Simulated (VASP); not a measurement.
Here is a VASP 6.6.1 calculation.

File POSCAR:

```
WSe2
1.0
    3.3152289721      0.0000000000      0.0000000000
   -1.6576144860      2.8710725092      0.0000000000
    0.0000000000      0.0000000000     13.7125020895
W Se
2 4
Direct
    0.3333333333      0.6666666667      0.2500000000
    0.6666666667      0.3333333333      0.7500000000
    0.3333333333      0.6666666667      0.6288316839
    0.6666666667      0.3333333333      0.1288316839
    0.3333333333      0.6666666667      0.8711683161
    0.6666666667      0.3333333333      0.3711683161
```

INCAR.step1

```
SYSTEM = WSe2
ALGO = Normal
EDIFF = 1E-4
ENCUT = 520
GGA = PE
ISMEAR = 0
LASPH = .True.
LCHARG = .False.
LREAL = .False.
LWAVE = .True.
NBANDS = 35
NELM = 100
PREC = Accurate
SIGMA = 0.02
```

The input INCAR.step2:

```
SYSTEM = WSe2
ALGO = Normal
EDIFF = 1E-6
ENCUT = 520
ISIF = 2
ISMEAR = 0
ISTART = 1
LASPH = .True.
LCHARG = .False.
LMIXTAU = .True.
LREAL = .False.
LWAVE = .False.
METAGGA = R2SCAN
NBANDS = 35
NELM = 100
PREC = Accurate
SIGMA = 0.02
```

Contents of KPOINTS:

```
k-points
0
Gamma
  12 12 2
  0 0 0
```

Potentials or basis: VASP PAW PBE potentials, release 64 (W_sv, Se).

The run is started by

```console
$ cat potpaw_PBE.64/W_sv/POTCAR potpaw_PBE.64/Se/POTCAR > POTCAR
$ cp INCAR.step1 INCAR
$ mpirun -np 1 vasp_std > vasp.out
$ cp INCAR.step2 INCAR
$ mpirun -np 1 vasp_std > vasp.out
```

**Question.** What does it give for the largest force?

**Answer.** 0.045 eV/Å.

**Question.** Estimate the pressure.

**Answer.** 0.3 GPa.

**Question.** Estimate the band gap on the k mesh.

**Answer.** 1.34 eV (least direct gap 1.58 eV).

Forces in eV/Å, atoms in the order of the input:
```
W    0.000  0.000  0.000
W    0.000  0.000  0.000
Se   0.000  0.000 -0.045
Se   0.000  0.000 -0.045
Se   0.000  0.000  0.045
Se   0.000  0.000  0.045
```

Caveat: the PAW data sets were made with another functional, which shifts forces and pressure a little; spin-orbit coupling is left out, which moves the levels of the heavy elements.

**Measured values to compare with.**

“Time-resolved XUV ARPES with tunable 24–33 eV laser pulses at 30 meV resolution”, 2019, pmc:6684652 reports, for a bulk crystal of WSe2: band gap 1.3 eV (indirect).

Against the measured gap of WSe2, 1.3 eV (indirect; “Time-resolved XUV ARPES with tunable 24–33 eV laser pulses at 30 meV resolution”, 2019, pmc:6684652), the calculated 1.34 eV is off by +0.04 eV. Spin-orbit coupling on Se, W is left out. The value is that of r2SCAN on a finite k mesh, which can miss the band edges, without temperature or zero-point motion.

Cost: the r2SCAN single point behind this (6 atoms in its input) took 6.4 min on one MPI rank of Intel Xeon 6975P-C (Granite Rapids). The host was shared with other jobs, which can slow a run.
